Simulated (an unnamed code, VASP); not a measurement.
ZrSe2: VASP beside the unnamed code

```
Zr Se
1.0
     3.78939    0.00000    0.00000
    -1.89469    3.28170    0.00000
     0.00000    0.00000    6.18068
Zr Se
1 2
Cartesian
  0.0000 0.0000 0.0000
  0.0000 2.1878 1.5683
  1.8947 1.0939 4.6124
```

Alike in both runs: task single point; functional PBE; k mesh 12 × 12 × 4; occupations fermi-dirac, width 0.02 eV; non-collinear spin, spin-orbit coupling.

|  | VASP | unnamed code |
| --- | --- | --- |
| version | VASP 6.6.1 | unnamed code |
| potentials or method | VASP PAW PBE potentials, release 64 (Zr_sv, Se) | plane waves, PAW |
| plane-wave cutoff (eV) | 500 | 420 |
| valence electrons in the cell | 24 | 44 |

|  | VASP | unnamed code | unnamed code less VASP |
| --- | --- | --- | --- |
| pressure (GPa) | 1.5 | 1.4 | -0.11 |
| traceless stress, the component that is largest in VASP (GPa) | 0.83 | 0.82 | -0.004 |
| rms of the force components (eV/Å) | 0.063 | 0.055 | -0.0089 |

Atom by atom the forces differ by 0.009 eV/Å (rms over components). VASP's potentials hold 24 valence electrons a cell and the unnamed code's 44, so a difference there can come from the potentials and not from the codes.

Cost of the runs:

- unnamed code: 18 s of wall time on 2 threads (processor not recorded), started by `dft run input.yaml --threads 2 --pin off --max-ram 2211MiB --backend cpu --events-out ev --progress --plain --runs-dir out`.

Each run was timed once on a shared host, so it is rough. A time includes anything else that the run computed. The unnamed code was a development build.
